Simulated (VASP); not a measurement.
# Ta2NbO3 (P6/mmm) in VASP: a series of runs

Runs on Ta2NbO3. Level: PBE. Tasks: relaxation of cell and atoms, single point.

Everything below comes from runs of VASP 6.6.1. Logs are shortened: lines on timing, memory, paths and dates and some standing lists are left out, and cuts for length are marked.

## (1) The cell of the first run

It takes space group P6/mmm (No. 191, hexagonal). The conventional cell has a = 5.151 Å, b = 5.151 Å, c = 3.208 Å, α = 90.00°, β = 90.00°, γ = 120.00°. Within 3.0 Å of Ta (site symmetry -6m2) lie 6 O at 2.19 Å and 3 Ta at 2.97 Å and 3 Nb at 2.97 Å. Nb (site symmetry 6/mmm) has 6 Ta at 2.97 Å and 12 O at 3.03 Å and 2 Nb at 3.21 Å within 3.9 Å. Within 2.9 Å of O (site symmetry mmm) lie 4 Ta at 2.19 Å and 4 O at 2.58 Å.

The cell was generated, and may not be a known phase.

## (2) Relaxation of cell and atoms, PBE

Input file INCAR:

```
PREC     = Accurate       # precision mode
ENCUT    = 600            # plane-wave cutoff, eV
EDIFF    = 1E-6           # SCF threshold, eV
ISMEAR   = 0              # smearing method
SIGMA    = 0.1            # smearing width, eV
LREAL    = False          # projectors in reciprocal space
LASPH    = True           # aspherical terms in the spheres
NELM     = 100            # most SCF steps
ALGO     = Normal         # electronic algorithm
ISIF     = 3              # what is computed and relaxed
LWAVE    = False          # write WAVECAR
LCHARG   = False          # write CHGCAR
GGA      = PE             # functional
IBRION   = 2              # ionic algorithm
NSW      = 100            # ionic steps
EDIFFG   = -0.01          # ionic threshold
```

Input file KPOINTS:

```
regular mesh
0
Gamma
  12 12 12
```

Input file POSCAR:

```
Ta2NbO3
1.0
    5.1507438810      0.0000000000      0.0000000000
   -2.5753719405      4.4606750493      0.0000000000
    0.0000000000      0.0000000000      3.2081533363
Ta Nb O
2 1 3
Direct
    0.3333333333      0.6666666667      0.0000000000
    0.6666666667      0.3333333333      0.0000000000
    0.0000000000      0.0000000000      0.0000000000
    0.5000000000      0.0000000000      0.5000000000
    0.5000000000      0.5000000000      0.5000000000
    0.0000000000      0.5000000000      0.5000000000
```

Potentials or basis: VASP PAW PBE potentials, release 64 (Ta_pv, Nb_sv, O).

Run with:

```bash
> cat potpaw_PBE.64/Ta_pv/POTCAR potpaw_PBE.64/Nb_sv/POTCAR potpaw_PBE.64/O/POTCAR > POTCAR
> mpirun -np 1 vasp_std > vasp.out
```

OUTCAR:

```text
PREC = Accurate
   ENCUT = 600
   EDIFF = 1E-6
   ISMEAR = 0
   LREAL = False
   LASPH = True
   NELM = 100
   ISIF = 3
   GGA = PE
   IBRION = 2
   NSW = 100
   EDIFFG = -0.01

 ion  position               nearest neighbor table
   1  0.333  0.667  0.000-   4 2.19   4 2.19   6 2.19   6 2.19   5 2.19   5 2.19   2 2.97   3 2.97
                             2 2.97   3 2.97   3 2.97   2 2.97
   2  0.667  0.333  0.000-   4 2.19   4 2.19   6 2.19   6 2.19   5 2.19   5 2.19   1 2.97   3 2.97
                             1 2.97   3 2.97   3 2.97   1 2.97
   3  0.000  0.000  0.000-   1 2.97   2 2.97   1 2.97   2 2.97   2 2.97   1 2.97
   4  0.500  0.000  0.500-   1 2.19   2 2.19   1 2.19   2 2.19
   5  0.500  0.500  0.500-   1 2.19   2 2.19   1 2.19   2 2.19
   6  0.000  0.500  0.500-   1 2.19   2 2.19   1 2.19   2 2.19

  LATTYP: Found a hexagonal cell.
 ALAT       =     5.1507438810
 C/A-ratio  =     0.6228524288

  Lattice vectors:

 A1 = (   5.1507438810,   0.0000000000,   0.0000000000)
 A2 = (  -2.5753719405,   4.4606750493,   0.0000000000)
 A3 = (   0.0000000000,   0.0000000000,   3.2081533363)

Analysis of symmetry for initial positions (statically):
=====================================================================
 Subroutine PRICEL returns:
 Original cell was already a primitive cell.

 Routine SETGRP: Setting up the symmetry group for a
 hexagonal supercell.

 Subroutine GETGRP returns: Found 24 space group operations
 (whereof 24 operations were pure point group operations)
 out of a pool of 24 trial point group operations.

The static configuration has the point symmetry D_6h.

Analysis of symmetry for dynamics (positions and initial velocities):
=====================================================================
 Subroutine PRICEL returns:
 Original cell was already a primitive cell.

 Routine SETGRP: Setting up the symmetry group for a
 hexagonal supercell.

 Subroutine GETGRP returns: Found 24 space group operations
 (whereof 24 operations were pure point group operations)
 out of a pool of 24 trial point group operations.

The dynamic configuration has the point symmetry D_6h.

 Subroutine INISYM returns: Found 24 space group operations
 (whereof 24 operations are pure point group operations),
 and found     1 'primitive' translations

----------------------------------------------------------------------------------------

                                     Primitive cell

  volume of cell :      73.7099

  direct lattice vectors                    reciprocal lattice vectors
     5.150743881  0.000000000  0.000000000     0.194146714  0.112090658  0.000000000
    -2.575371941  4.460675049  0.000000000     0.000000000  0.224181315  0.000000000
     0.000000000  0.000000000  3.208153336     0.000000000  0.000000000  0.311705799

  length of vectors
     5.150743881  5.150743881  3.208153336     0.224181315  0.224181315  0.311705799

  position of ions in fractional coordinates (direct lattice)
     0.333333333  0.666666667  0.000000000
     0.666666667  0.333333333  0.000000000
     0.000000000  0.000000000  0.000000000
     0.500000000  0.000000000  0.500000000
     0.500000000  0.500000000  0.500000000
     1.000000000  0.500000000  0.500000000

  ion indices of the primitive-cell ions
   primitive index   ion index
                 1           1
                 2           2
                 3           3
                 4           4
                 5           5
                 6           6

----------------------------------------------------------------------------------------

 KPOINTS: regular mesh

Automatic generation of k-mesh.
 Grid dimensions read from file:
 generate k-points for:   12   12   12

 Generating k-lattice:

  Cartesian coordinates                     Fractional coordinates (reciprocal lattice)
     0.016178893  0.009340888  0.000000000     0.083333333 -0.000000000  0.000000000
     0.000000000  0.018681776  0.000000000     0.000000000  0.083333333  0.000000000
     0.000000000  0.000000000  0.025975483     0.000000000  0.000000000  0.083333333

  Length of vectors
     0.018681776  0.018681776  0.025975483

  Shift w.r.t. Gamma in fractional coordinates (k-lattice)
     0.000000000  0.000000000  0.000000000

 Subroutine IBZKPT returns following result:
 ===========================================

 Found    133 irreducible k-points:

 Following reciprocal coordinates:
            Coordinates               Weight
  0.000000  0.000000  0.000000      1.000000
  0.083333 -0.000000  0.000000      6.000000
  0.166667 -0.000000  0.000000      6.000000
  0.250000 -0.000000  0.000000      6.000000
  0.333333  0.000000  0.000000      6.000000
  0.416667 -0.000000  0.000000      6.000000
[... 16 lines left out ...]
  0.250000 -0.000000  0.083333     12.000000
  0.333333  0.000000  0.083333     12.000000
 [... further k-points ...]
   k-points           NKPTS =    133   k-points in BZ     NKDIM =    133   number of bands    NBANDS=     31
   number of dos      NEDOS =    301   number of ions     NIONS =      6
   total plane-waves  NPLWV =  49392
   dimension x,y,z NGX =    42 NGY =   42 NGZ =   28
   dimension x,y,z NGXF=    84 NGYF=   84 NGZF=   56
   ions per type =               2   1   3
   NGX,Y,Z   is equivalent  to a cutoff of  13.56, 13.56, 14.51 a.u.
   NGXF,Y,Z  is equivalent  to a cutoff of  27.11, 27.11, 29.02 a.u.
 SYSTEM =  unknown system
   PREC   = accura    normal or accurate (medium, high low for compatibility)
   ISTART =      0    job   : 0-new  1-cont  2-samecut
   ICHARG =      2    charge: 1-file 2-atom 10-const
   ISPIN  =      1    spin polarized calculation?
   LNONCOLLINEAR =      F non collinear calculations
   LSORBIT =      F    spin-orbit coupling
   LASPH  =      T    aspherical Exc in radial PAW
   ENCUT  =  600.0 eV  44.10 Ry    6.64 a.u.  10.29 10.29  6.41*2*pi/ulx,y,z
   NELM   =    100;   NELMIN=  2; NELMDL= -5     # of ELM steps
   EDIFF  = 0.1E-05   stopping-criterion for ELM
   LREAL  =      F    real-space projection
   EDIFFG = -.1E-01   stopping-criterion for IOM
   NSW    =    100    number of steps for IOM
   IBRION =      2    ionic relax: 0-MD 1-quasi-New 2-CG
   NFREE  =      1    steps in history (QN), initial steepest desc. (CG)
   ISIF   =      3    stress and relaxation
   ISYM   =      2    0-nonsym 1-usesym 2-fastsym
   POTIM  = 0.5000    time-step for ionic-motion
   TEBEG  =    0.0;   TEEND  =   0.0 temperature during run
   PSTRESS=    0.0 pullay stress
   NELECT =      53.0000    total number of electrons
   NUPDOWN=      -1.0000    fix difference up-down
   EMIN   =  10.00;   EMAX   =-10.00  energy-range for DOS
   EFERMI =   0.00;   METHOD = LEGACY
   ISMEAR =     0;   SIGMA  =   0.10  broadening in eV -4-tet -1-fermi 0-gaus
   EFERMI_NEDOS =   21; number of points for ismear=-14 and -15
   IALGO  =     38    algorithm
   IMIX   =      4    mixing-type and parameters
     AMIX     =   0.40;   BMIX     =  1.00
     AMIX_MAG =   1.60;   BMIX_MAG =  1.00
  volume/ion in A,a.u.               =      12.28        82.90
  Fermi-wavevector in a.u.,A,eV,Ry     =   1.466645  2.771557 29.266765  2.151047
  Thomas-Fermi vector in A             =   2.582357
   LORBIT       =      0    0 simple, 1 ext, 2 COOP (PROOUT), +10 PAW based schemes
   GGA     = PE    functional components
   LHFCALC =     F    Hartree Fock is set to
   AEXX    =    0.0000 exact exchange contribution
   IVDW    =     0    specifies the selected vdW correction
   LEPSILON=     F    determine dielectric tensor
   LRPA    =     F    only Hartree local field effects (RPA)
 conjugate gradient relaxation of ions
 non-spin polarized calculation
 Gauss-broadening in eV      SIGMA  =   0.10
  energy-cutoff  :      600.00
  volume of cell :       73.71
 maximum number of plane-waves:      2492
 NGX is ok and might be reduce to    42

--------------------------------------- Ionic step        1  -------------------------------------------

 number of electron      52.9999995 magnetization

 Free energy of the ion-electron system (eV)
  ---------------------------------------------------
  ext. energy  EPLUGINS =         0.00000000
  ---------------------------------------------------
  free energy    TOTEN  =       -54.87998463 eV

  energy without entropy =      -54.85109851  energy(sigma->0) =      -54.86554157

------------------------ aborting loop because EDIFF is reached ----------------------------------------

  FORCE on cell =-STRESS in cart. coord.  units (eV):
  Direction    XX          YY          ZZ          XY          YZ          ZX
  --------------------------------------------------------------------------------------
  -------------------------------------------------------------------------------------
  Total       -0.1344151     -0.1344151      0.7444194      0.0000000      0.0000000      0.0000000
  in kB       -2.9216819     -2.9216819     16.1808982      0.0000000      0.0000000      0.0000000
  external PRESSURE =       3.4458448 kB  Pullay stress =       0.0000000 kB
[... 145 lines left out ...]
  energy  without entropy=      -54.8529118593  energy(sigma->0) =      -54.86726503

--------------------------------------- Ionic step        5  -------------------------------------------

 number of electron      52.9999998 magnetization

 Free energy of the ion-electron system (eV)
  ---------------------------------------------------
  ext. energy  EPLUGINS =         0.00000000
  ---------------------------------------------------
  free energy    TOTEN  =       -54.88175311 eV

  energy without entropy =      -54.85297763  energy(sigma->0) =      -54.86736537

 E-fermi :   8.4317     XC(G=0): -12.4814

 val. band max:        8.4306614101   @ k =   0.1667   0.1667   0.4167
 cond. band min:       8.4320563774   @ k =   0.4167   0.1667   0.0000
 fundamental gap:      0.0013949673
 Fermi energy:         8.4316912484

 k-point     1 :       0.0000    0.0000    0.0000
  band No.  band energies     occupation
      1     -46.5765      2.00000
      2     -27.6453      2.00000
      3     -27.6453      2.00000
      4     -27.6047      2.00000
      5     -27.4786      2.00000
      6     -27.2071      2.00000
[... 805 lines left out ...]
     30       9.4664      0.00000
     31       9.7156      0.00000

 [... further k-points ...]

------------------------ aborting loop because EDIFF is reached ----------------------------------------

  FORCE on cell =-STRESS in cart. coord.  units (eV):
  Direction    XX          YY          ZZ          XY          YZ          ZX
  --------------------------------------------------------------------------------------
  -------------------------------------------------------------------------------------
  Total        0.0307598      0.0307598      0.0152308      0.0000000      0.0000000      0.0000000
  in kB        0.6680273      0.6680273      0.3307745      0.0000000      0.0000000      0.0000000
  external PRESSURE =       0.5556097 kB  Pullay stress =       0.0000000 kB
[... 21 lines left out ...]
  FREE ENERGIE OF THE ION-ELECTRON SYSTEM (eV)
  ---------------------------------------------------
  free  energy   TOTEN  =       -54.8817531113 eV

  energy  without entropy=      -54.8529776317  energy(sigma->0) =      -54.86736537

 reached required accuracy - stopping structural energy minimisation
```

Wall time 27 min (1 thread of Intel Xeon Platinum 8175M at 2.50GHz (Skylake/Cascade Lake), shared host); peak memory 0.49 GiB.

Results:

```
Free energy                           : -54.8818 eV
Relaxed volume                        : 12.30 Å³/atom
Relaxed cell                          : a = 5.142 Å, b = 5.142 Å, c = 3.222 Å, α = 90.00°, β = 90.00°, γ = 120.00°
Space group after relaxing (to 0.1 Å) : P6/mmm (No. 191)
Energy gained by relaxing             : 0.3 meV/atom
Ionic steps                           : 5
Pressure after relaxing               : 0.1 GPa
Band gap on the k mesh                : zero (an odd number of electrons rules out a gap without spin polarisation)
```

Step by step:
| step | energy change (eV) | largest force (eV/Å) | pressure (GPa) | volume (Å³) |
| --- | --- | --- | --- | --- |
| 1 | 0.0000 | 0.0000 | 0.34 | 73.71 |
| 2 | -0.0012 | 0.0000 | -0.69 | 73.99 |
| 3 | -0.0016 | 0.0000 | -0.35 | 73.90 |
| 4 | -0.0016 | 0.0000 | 0.30 | 73.67 |
| 5 | -0.0018 | 0.0000 | 0.06 | 73.77 |

Final structure:
```xyz
6
Lattice="5.1423 0.0000 0.0000 -2.5711 4.4533 0.0000 0.0000 0.0000 3.2215" Properties=species:S:1:pos:R:3 pbc="T T T"
Ta    0.0000    2.9689    0.0000
Ta    2.5711    1.4844    0.0000
Nb    0.0000    0.0000    0.0000
O     2.5711    0.0000    1.6108
O     1.2856    2.2267    1.6108
O    -1.2856    2.2267    1.6108
```

Caveat: spin-orbit coupling is left out, which moves the levels of the heavy elements; an odd number of electrons without spin polarisation forces a metal; a magnetic or distorted state may lie lower.

## (3) Single point, PBE

Input file INCAR:

```
PREC     = Accurate       # precision mode
ENCUT    = 700            # plane-wave cutoff, eV
EDIFF    = 1E-6           # SCF threshold, eV
ISMEAR   = 0              # smearing method
SIGMA    = 0.1            # smearing width, eV
LREAL    = False          # projectors in reciprocal space
LASPH    = True           # aspherical terms in the spheres
NELM     = 120            # most SCF steps
ALGO     = Normal         # electronic algorithm
ISIF     = 2              # what is computed and relaxed
LWAVE    = False          # write WAVECAR
LCHARG   = False          # write CHGCAR
GGA      = PE             # functional
NBANDS   = 38             # bands
GGA_COMPAT= False
```

Input file KPOINTS:

```
Automatic mesh
0
Gamma
  12 12 12
```

Changes to POSCAR since step 2:

```diff
@@ -2,5 +2,5 @@
 1.0
-    5.1507438810      0.0000000000      0.0000000000
-   -2.5753719405      4.4606750493      0.0000000000
-    0.0000000000      0.0000000000      3.2081533363
+    5.1422152194      0.0000000000      0.0000000000
+   -2.5711076097      4.4532890117      0.0000000000
+    0.0000000000      0.0000000000      3.2179400909
 Ta Nb O
```

Potentials or basis: VASP PAW PBE potentials, release 64 (Ta_sv_GW, Nb_sv, O).

Run with:

```bash
> cat potpaw_PBE.64/Ta_sv_GW/POTCAR potpaw_PBE.64/Nb_sv/POTCAR potpaw_PBE.64/O/POTCAR > POTCAR
> mpirun -np 1 vasp_std > vasp.out
```

Wall time 13 min (1 thread of Intel Xeon Platinum 8259CL at 2.50GHz (Skylake/Cascade Lake), shared host); peak memory 0.66 GiB.

It converged, with:

```yaml
Free_energy: -59.9470 eV
Pressure: -0.2 GPa
Band_gap_on_the_k_mesh: zero (an odd number of electrons rules out a gap without spin polarisation)
```

Stress tensor (GPa, compression positive):
```
-0.30  0.00  0.00
 0.00 -0.30  0.00
 0.00  0.00 -0.08
```

Levels at points of the mesh, in eV from the Fermi level:
```csv
k point,band 26,band 27,band 28,band 29,band 30,band 31
"(0.00, 0.00, 0.00)",-2.13,-0.60,-0.60,0.16,0.16,0.28
"(0.50, 0.00, 0.00)",-2.38,-1.83,-0.08,0.10,0.12,1.34
"(0.00, 0.00, 0.50)",-1.12,-1.12,-0.11,-0.11,0.85,0.85
"(0.50, 0.00, 0.50)",-1.50,-0.61,-0.50,-0.20,0.29,0.52
```

Caveat: spin-orbit coupling is left out, which moves the levels of the heavy elements; an odd number of electrons without spin polarisation forces a metal; a magnetic or distorted state may lie lower.
